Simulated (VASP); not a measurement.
Input of a VASP 6.6.1 run:

INCAR

```
SYSTEM = GeAs5
PREC = Accurate
ENCUT = 500
EDIFF = 1E-6
ISMEAR = 0
SIGMA = 0.1
LREAL = .False.
LASPH = .True.
NELM = 120
ALGO = Normal
ISIF = 2
LWAVE = .False.
LCHARG = .False.
GGA = PE
NBANDS = 28
GGA_COMPAT = .False.
```

Contents of KPOINTS:

```
Automatic mesh
0
Gamma
  8 8 8
  0 0 0
```

The input POSCAR:

```
GeAs5
1.0
    0.0000000000      3.9441952919      3.9441952919
    3.9441952919      0.0000000000      3.9441952919
    3.9441952919      3.9441952919      0.0000000000
Ge As
1 5
Direct
    0.0000000000      0.0000000000      0.0000000000
    0.7500000000      0.7500000000      0.7500000000
    0.3767903962      0.3767903962      0.8696288113
    0.3767903962      0.8696288113      0.3767903962
    0.8696288113      0.3767903962      0.3767903962
    0.3767903962      0.3767903962      0.3767903962
```

Potentials or basis: VASP PAW PBE potentials, release 64 (Ge_d, As).

Launch:

```sh
$ cat potpaw_PBE.64/Ge_d/POTCAR potpaw_PBE.64/As/POTCAR > POTCAR
$ mpirun -np 1 vasp_std > vasp.out
```

(1) Predict the band gap on the k mesh.

(2) What does it give for the pressure?

## Answers

(1) zero (an odd number of electrons rules out a gap without spin polarisation).

(2) 0.1 GPa.

Caveat: an odd number of electrons without spin polarisation forces a metal; a magnetic or distorted state may lie lower.

Run time: the PBE single point behind this (6 atoms in its input) took 2 min of wall time on one MPI rank of Intel Xeon 8481C. The host was shared with other jobs, which can slow a run.
